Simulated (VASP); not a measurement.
TiH5: single point with PBE

The system is TiH5.

```
Ti H
1.0
     3.09857    0.00000    0.00000
    -1.54929    2.68344    0.00000
     0.00000    0.00000    5.50015
Ti H
1 5
Direct
  0.33333 0.66667 0.50163
  0.48476 0.51524 0.78761
  0.48476 0.96951 0.78761
  0.03049 0.51524 0.78761
  0.66667 0.33333 0.34518
  0.00000 0.00000 0.44839
```

The cell was generated, and may not be a known phase.

```
Program             : VASP 6.6.1
Task                : single point
Functional          : PBE
Potentials or basis : VASP PAW PBE potentials, release 64 (Ti_sv, H)
Cutoff              : 500 eV
k mesh              : 5 × 5 × 3
Occupations         : gaussian, width 0.2 eV
Spin                : no spin polarisation
```

The pressure is -0.4 GPa, the largest force is 0.009 eV/Å and the band gap on the k mesh is zero (an odd number of electrons rules out a gap without spin polarisation).

Forces on the atoms (eV/Å):
```
Ti   0.000  0.000  0.005
H    0.006 -0.004 -0.005
H    0.000  0.007 -0.005
H   -0.006 -0.004 -0.005
H    0.000  0.000  0.007
H    0.000  0.000  0.003
```

Levels at points of the mesh, in eV from the Fermi level:
```tsv
k point	band 5	band 6	band 7	band 8	band 9	band 10	band 11	band 12
(0.00, 0.00, 0.00)	-10.53	-7.86	-1.51	0.06	0.06	0.95	0.95	3.24
```

Run time: 13 s on 1 thread of Intel Xeon 8481C, on a shared host, peak memory 0.15 GiB.

Caveat: the k points lie up to 0.47 Å⁻¹ apart, too coarse for converged energies and pressures of a metal; an odd number of electrons without spin polarisation forces a metal; a magnetic or distorted state may lie lower.
